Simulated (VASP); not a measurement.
Write the native input for VASP 6.6.1 that does the following.

```
Task                   : single point
Functional             : PBE
Potentials or basis    : VASP PAW PBE potentials, release 64 (Ag, O)
Cutoff                 : 600 eV
k mesh                 : 6 × 6 × 6
Occupations            : fermi-dirac, width 0.05 eV
Spin                   : no spin polarisation
Dipole correction      : no
Further INCAR settings : ALGO = Normal; EDIFF = 1e-06; NBANDS = 37
```

The structure of Ag2O lies in POSCAR:

```
Ag2O
1.0
    4.7180000000      0.0000000000      0.0000000000
    0.0000000000      4.7180000000      0.0000000000
    0.0000000000      0.0000000000      4.7180000000
Ag O
4 2
Direct
    0.7500000000      0.2500000000      0.7500000000
    0.7500000000      0.7500000000      0.2500000000
    0.2500000000      0.7500000000      0.7500000000
    0.2500000000      0.2500000000      0.2500000000
    0.5000000000      0.5000000000      0.5000000000
    0.0000000000      0.0000000000      0.0000000000
```

These files were run (other wordings do the same):

INCAR

```
SYSTEM = Ag2O
  PREC = Accurate
  ENCUT = 600
  EDIFF = 1E-6
  ISMEAR = -1
  SIGMA = 0.05
  LREAL = .False.
  LASPH = .True.
  NELM = 120
  ALGO = Normal
  ISIF = 2
  LWAVE = .False.
  LCHARG = .False.
  GGA = PE
  NBANDS = 37
  GGA_COMPAT = .False.
```

KPOINTS

```
Automatic mesh
0
Gamma
  6 6 6
  0 0 0
```

Potentials or basis: VASP PAW PBE potentials, release 64 (Ag, O).

Command:

```console
$ cat potpaw_PBE.64/Ag/POTCAR potpaw_PBE.64/O/POTCAR > POTCAR
$ mpirun -np 1 vasp_std > vasp.out
```

It gave:

The pressure is 4.7 GPa.

Caveat: the cell stands under pressure.

Wall time 2.3 min on 1 thread of Intel Xeon 8259CL, on a shared host, peak memory 0.28 GiB.
